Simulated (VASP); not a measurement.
# OF3 (P4/mmm) in VASP: single point with PBE+D3(BJ)

Aim: the single point of OF3 with PBE+D3(BJ).

Program: VASP 6.6.1. These are calculated values, not measurements. Logs are shortened: lines on timing, memory, paths and dates and some standing lists are left out, and cuts for length are marked.

## 1. The cell of the first run

The structure is tetragonal, space group P4/mmm (No. 123). Conventional cell: a = 2.816 Å, b = 2.816 Å, c = 5.438 Å, α = 90.00°, β = 90.00°, γ = 90.00°. Within 3.1 Å of O (site symmetry 4/mmm) lie 10 F at 2.37 to 2.72 Å and 4 O at 2.82 Å. Within 3.1 Å of F (site symmetry 4mm) lie 4 O at 2.37 Å and 10 F at 2.45 to 2.87 Å. Within 3.2 Å of F (site symmetry 4/mmm) lie 12 F at 2.45 to 2.82 Å and 2 O at 2.72 Å.

The cell was generated, and may not be a known phase.

## 2. Single point, PBE+D3(BJ)

The input, INCAR:

```
  PREC = Accurate
  ENCUT = 600
  EDIFF = 1E-6
  ISMEAR = 0
  SIGMA = 0.1
  LREAL = False
  LASPH = True
  NELM = 120
  ALGO = Normal
  ISIF = 2
  LWAVE = False
  LCHARG = False
  GGA = PE
  IVDW = 12
  NBANDS = 22
  GGA_COMPAT = False
```

The input, KPOINTS:

```
regular mesh
0
Gamma
  6 6 4
```

The input, POSCAR:

```
OF3
1.0
    2.8158191600      0.0000000000      0.0000000000
    0.0000000000      2.8158191600      0.0000000000
    0.0000000000      0.0000000000      5.4377617300
O F
1 3
Direct
    0.0000000000      0.0000000000      0.0000000000
    0.5000000000      0.5000000000      0.2365449100
    0.5000000000      0.5000000000      0.7634550900
    0.0000000000      0.0000000000      0.5000000000
```

Potentials or basis: VASP PAW PBE potentials, release 64 (O, F).

The run is started by

```console
$ cat potpaw_PBE.64/O/POTCAR potpaw_PBE.64/F/POTCAR > POTCAR
$ mpirun -np 1 vasp_std > vasp.out
```

OUTCAR:

```text
PREC = Accurate
   ENCUT = 600
   EDIFF = 1E-6
   ISMEAR = 0
   LREAL = False
   LASPH = True
   NELM = 120
   ISIF = 2
   GGA = PE
   IVDW = 12
 IVDW          = 12

 ion  position               nearest neighbor table
   1  0.000  0.000  0.000-
   2  0.500  0.500  0.237-
   3  0.500  0.500  0.763-
   4  0.000  0.000  0.500-

  LATTYP: Found a simple tetragonal cell.
 ALAT       =     2.8158191600
 C/A-ratio  =     1.9311473575

  Lattice vectors:

 A1 = (   2.8158191600,   0.0000000000,   0.0000000000)
 A2 = (   0.0000000000,   2.8158191600,   0.0000000000)
 A3 = (   0.0000000000,   0.0000000000,   5.4377617300)

Analysis of symmetry for initial positions (statically):
=====================================================================
 Subroutine PRICEL returns:
 Original cell was already a primitive cell.

 Routine SETGRP: Setting up the symmetry group for a
 simple tetragonal supercell.

 Subroutine GETGRP returns: Found 16 space group operations
 (whereof 16 operations were pure point group operations)
 out of a pool of 16 trial point group operations.

The static configuration has the point symmetry D_4h.

Analysis of symmetry for dynamics (positions and initial velocities):
=====================================================================
 Subroutine PRICEL returns:
 Original cell was already a primitive cell.

 Routine SETGRP: Setting up the symmetry group for a
 simple tetragonal supercell.

 Subroutine GETGRP returns: Found 16 space group operations
 (whereof 16 operations were pure point group operations)
 out of a pool of 16 trial point group operations.

The dynamic configuration has the point symmetry D_4h.

 Subroutine INISYM returns: Found 16 space group operations
 (whereof 16 operations are pure point group operations),
 and found     1 'primitive' translations

----------------------------------------------------------------------------------------

                                     Primitive cell

  volume of cell :      43.1151

  direct lattice vectors                    reciprocal lattice vectors
     2.815819160  0.000000000  0.000000000     0.355136443  0.000000000  0.000000000
     0.000000000  2.815819160  0.000000000     0.000000000  0.355136443  0.000000000
     0.000000000  0.000000000  5.437761730     0.000000000  0.000000000  0.183899194

  length of vectors
     2.815819160  2.815819160  5.437761730     0.355136443  0.355136443  0.183899194

  position of ions in fractional coordinates (direct lattice)
     0.000000000  0.000000000  0.000000000
     0.500000000  0.500000000  0.236544910
     0.500000000  0.500000000  0.763455090
     0.000000000  0.000000000  0.500000000

  ion indices of the primitive-cell ions
   primitive index   ion index
                 1           1
                 2           2
                 3           3
                 4           4

----------------------------------------------------------------------------------------

 KPOINTS: regular mesh

Automatic generation of k-mesh.
 Grid dimensions read from file:
 generate k-points for:    6    6    4

 Generating k-lattice:

  Cartesian coordinates                     Fractional coordinates (reciprocal lattice)
     0.059189407  0.000000000  0.000000000     0.166666667  0.000000000  0.000000000
     0.000000000  0.059189407  0.000000000     0.000000000  0.166666667  0.000000000
     0.000000000  0.000000000  0.045974799     0.000000000  0.000000000  0.250000000

  Length of vectors
     0.059189407  0.059189407  0.045974799

  Shift w.r.t. Gamma in fractional coordinates (k-lattice)
     0.000000000  0.000000000  0.000000000

 Subroutine IBZKPT returns following result:
 ===========================================

 Found     30 irreducible k-points:

 Following reciprocal coordinates:
            Coordinates               Weight
  0.000000  0.000000  0.000000      1.000000
  0.166667  0.000000  0.000000      4.000000
  0.333333  0.000000  0.000000      4.000000
  0.500000  0.000000  0.000000      2.000000
  0.166667  0.166667  0.000000      4.000000
  0.333333  0.166667  0.000000      8.000000
[... 16 lines left out ...]
  0.333333  0.000000  0.500000      4.000000
  0.500000  0.000000  0.500000      2.000000
 [... further k-points ...]
   k-points           NKPTS =     30   k-points in BZ     NKDIM =     30   number of bands    NBANDS=     22
   number of dos      NEDOS =    301   number of ions     NIONS =      4
   total plane-waves  NPLWV =  27648
   dimension x,y,z NGX =    24 NGY =   24 NGZ =   48
   dimension x,y,z NGXF=    48 NGYF=   48 NGZF=   96
   ions per type =               1   3
   NGX,Y,Z   is equivalent  to a cutoff of  14.17, 14.17, 14.67 a.u.
   NGXF,Y,Z  is equivalent  to a cutoff of  28.34, 28.34, 29.35 a.u.
 SYSTEM =  unknown system
   PREC   = accura    normal or accurate (medium, high low for compatibility)
   ISTART =      0    job   : 0-new  1-cont  2-samecut
   ICHARG =      2    charge: 1-file 2-atom 10-const
   ISPIN  =      1    spin polarized calculation?
   LNONCOLLINEAR =      F non collinear calculations
   LSORBIT =      F    spin-orbit coupling
   LASPH  =      T    aspherical Exc in radial PAW
   ENCUT  =  600.0 eV  44.10 Ry    6.64 a.u.   5.62  5.62 10.86*2*pi/ulx,y,z
   NELM   =    120;   NELMIN=  2; NELMDL= -5     # of ELM steps
   EDIFF  = 0.1E-05   stopping-criterion for ELM
   LREAL  =      F    real-space projection
   EDIFFG = 0.1E-04   stopping-criterion for IOM
   NSW    =      0    number of steps for IOM
   IBRION =     -1    ionic relax: 0-MD 1-quasi-New 2-CG
   NFREE  =      0    steps in history (QN), initial steepest desc. (CG)
   ISIF   =      2    stress and relaxation
   ISYM   =      2    0-nonsym 1-usesym 2-fastsym
   POTIM  = 0.5000    time-step for ionic-motion
   TEBEG  =    0.0;   TEEND  =   0.0 temperature during run
   PSTRESS=    0.0 pullay stress
   NELECT =      27.0000    total number of electrons
   NUPDOWN=      -1.0000    fix difference up-down
   EMIN   =  10.00;   EMAX   =-10.00  energy-range for DOS
   EFERMI =   0.00;   METHOD = LEGACY
   ISMEAR =     0;   SIGMA  =   0.10  broadening in eV -4-tet -1-fermi 0-gaus
   EFERMI_NEDOS =   21; number of points for ismear=-14 and -15
   IALGO  =     38    algorithm
   IMIX   =      4    mixing-type and parameters
     AMIX     =   0.40;   BMIX     =  1.00
     AMIX_MAG =   1.60;   BMIX_MAG =  1.00
  volume/ion in A,a.u.               =      10.78        72.74
  Fermi-wavevector in a.u.,A,eV,Ry     =   1.400617  2.646783 26.690945  1.961729
  Thomas-Fermi vector in A             =   2.523560
   LORBIT       =      0    0 simple, 1 ext, 2 COOP (PROOUT), +10 PAW based schemes
   GGA     = PE    functional components
   LHFCALC =     F    Hartree Fock is set to
   AEXX    =    0.0000 exact exchange contribution
   IVDW    =    12    specifies the selected vdW correction
   LEPSILON=     F    determine dielectric tensor
   LRPA    =     F    only Hartree local field effects (RPA)
 non-spin polarized calculation
 Gauss-broadening in eV      SIGMA  =   0.10
  energy-cutoff  :      600.00
  volume of cell :       43.12
 maximum number of plane-waves:      1464
 NGX is ok and might be reduce to    24

 number of electron      27.0000024 magnetization

 Free energy of the ion-electron system (eV)
  ---------------------------------------------------
  ext. energy  EPLUGINS =         0.00000000
  ---------------------------------------------------
  free energy    TOTEN  =        -4.77439902 eV

  energy without entropy =       -4.73421335  energy(sigma->0) =       -4.75430618

 E-fermi :  -3.1632     XC(G=0): -10.0648

 val. band max:       -3.1795369675   @ k =   0.1667   0.0000   0.5000
 cond. band min:      -3.1510449519   @ k =   0.5000   0.5000   0.5000
 fundamental gap:      0.0284920156
 Fermi energy:        -3.1631850435

 k-point     1 :       0.0000    0.0000    0.0000
  band No.  band energies     occupation
      1     -24.4665      2.00000
      2     -23.6654      2.00000
      3     -22.7305      2.00000
      4     -19.3377      2.00000
      5      -5.3954      2.00000
      6      -5.2866      2.00000
[... 14 lines left out ...]
     21      16.5301      0.00000
     22      20.8798      0.00000

 k-point     2 :       0.1667    0.0000    0.0000
  band No.  band energies     occupation
      1     -24.3252      2.00000
      2     -23.6146      2.00000
      3     -22.7445      2.00000
      4     -19.3513      2.00000
      5      -5.9286      2.00000
      6      -5.7703      2.00000
[... 14 lines left out ...]
     21      16.9518      0.00000
     22      20.0697      0.00000

 k-point     3 :       0.3333    0.0000    0.0000
  band No.  band energies     occupation
      1     -23.9856      2.00000
      2     -23.5107      2.00000
      3     -22.8262      2.00000
      4     -19.3811      2.00000
      5      -6.6729      2.00000
      6      -6.6334      2.00000
[... 14 lines left out ...]
     21      18.2027      0.00000
     22      18.8788      0.00000

 k-point     4 :       0.5000    0.0000    0.0000
  band No.  band energies     occupation
      1     -23.7578      2.00000
      2     -23.4576      2.00000
      3     -22.9241      2.00000
      4     -19.3971      2.00000
      5      -6.9967      2.00000
      6      -6.9808      2.00000
[... 14 lines left out ...]
     21      18.5101      0.00000
     22      18.6296      0.00000

 k-point     5 :       0.1667    0.1667    0.0000
  band No.  band energies     occupation
      1     -24.1975      2.00000
      2     -23.5662      2.00000
      3     -22.7525      2.00000
      4     -19.3395      2.00000
      5      -6.0437      2.00000
      6      -5.9531      2.00000
[... 417 lines left out ...]
 k-point    22 :       0.1667    0.0000    0.5000
  band No.  band energies     occupation
      1     -24.0446      2.00000
      2     -23.9963      2.00000
      3     -22.6517      2.00000
      4     -19.3423      2.00000
      5      -5.9865      2.00000
      6      -5.6879      2.00000
[... 14 lines left out ...]
     21      17.3710      0.00000
     22      17.6760      0.00000

 k-point    23 :       0.3333    0.0000    0.5000
  band No.  band energies     occupation
      1     -23.7896      2.00000
      2     -23.7500      2.00000
      3     -22.7889      2.00000
      4     -19.3843      2.00000
      5      -6.4406      2.00000
      6      -6.2217      2.00000
[... 14 lines left out ...]
     21      18.0419      0.00000
     22      18.3503      0.00000

 k-point    24 :       0.5000    0.0000    0.5000
  band No.  band energies     occupation
      1     -23.6791      2.00000
      2     -23.5412      2.00000
      3     -22.9184      2.00000
      4     -19.4137      2.00000
      5      -6.4732      2.00000
      6      -6.3945      2.00000
[... 14 lines left out ...]
     21      18.8367      0.00000
     22      19.2409      0.00000

 [... further k-points ...]

------------------------ aborting loop because EDIFF is reached ----------------------------------------

 Edisp (eV)   -0.27189

 E8    (eV) :    -0.0615

  FORCE on cell =-STRESS in cart. coord.  units (eV):
  Direction    XX          YY          ZZ          XY          YZ          ZX
  --------------------------------------------------------------------------------------
  -------------------------------------------------------------------------------------
  Total      -2.64446    -2.64446    -2.20719     0.00000     0.00000     0.00000
  in kB     -98.26940   -98.26940   -82.02031     0.00000     0.00000     0.00000
  external pressure =      -92.85 kB  Pullay stress =        0.00 kB

 VOLUME and BASIS-vectors are now :
 -----------------------------------------------------------------------------
  energy-cutoff  :      600.00
  volume of cell :       43.12
      direct lattice vectors                 reciprocal lattice vectors
     2.815819160  0.000000000  0.000000000     0.355136443  0.000000000  0.000000000
     0.000000000  2.815819160  0.000000000     0.000000000  0.355136443  0.000000000
     0.000000000  0.000000000  5.437761730     0.000000000  0.000000000  0.183899194

 POSITION                                       TOTAL-FORCE (eV/Angst)
 -----------------------------------------------------------------------------------
      0.00000      0.00000      0.00000         0.000000      0.000000     -0.000000
      1.40791      1.40791      1.28627         0.000000     -0.000000     -0.749390
      1.40791      1.40791      4.15149         0.000000      0.000000      0.749390
      0.00000      0.00000      2.71888         0.000000      0.000000     -0.000000
 -----------------------------------------------------------------------------------
    total drift:                                0.000000     -0.000000      0.000000

  FREE ENERGIE OF THE ION-ELECTRON SYSTEM (eV)
  ---------------------------------------------------
  free  energy   TOTEN  =        -5.0462903896 eV

  energy  without entropy=       -5.0061047198  energy(sigma->0) =       -5.02619755
```

Run time: 53 s. Hardware: 1 thread of Intel Xeon 8481C, shared host; peak memory 0.18 GiB.

Results:

| Quantity | Value |
| --- | --- |
| Free energy | -5.0463 eV |
| Pressure | -9.3 GPa |
| Largest force | 0.749 eV/Å |
| Band gap on the k mesh | zero (an odd number of electrons rules out a gap without spin polarisation) |
| Dispersion energy per atom | -0.068 eV |

Forces on the atoms (eV/Å):
```
O    0.000  0.000  0.000
F    0.000  0.000 -0.749
F    0.000  0.000  0.749
F    0.000  0.000  0.000
```

Caveat: the k points lie up to 0.37 Å⁻¹ apart, too coarse for converged energies and pressures of a metal; the nearest neighbours stand farther apart than a usual bond; an odd number of electrons without spin polarisation forces a metal; a magnetic or distorted state may lie lower.

The gap in the log of VASP goes by the Fermi energy; the results here count the filled bands.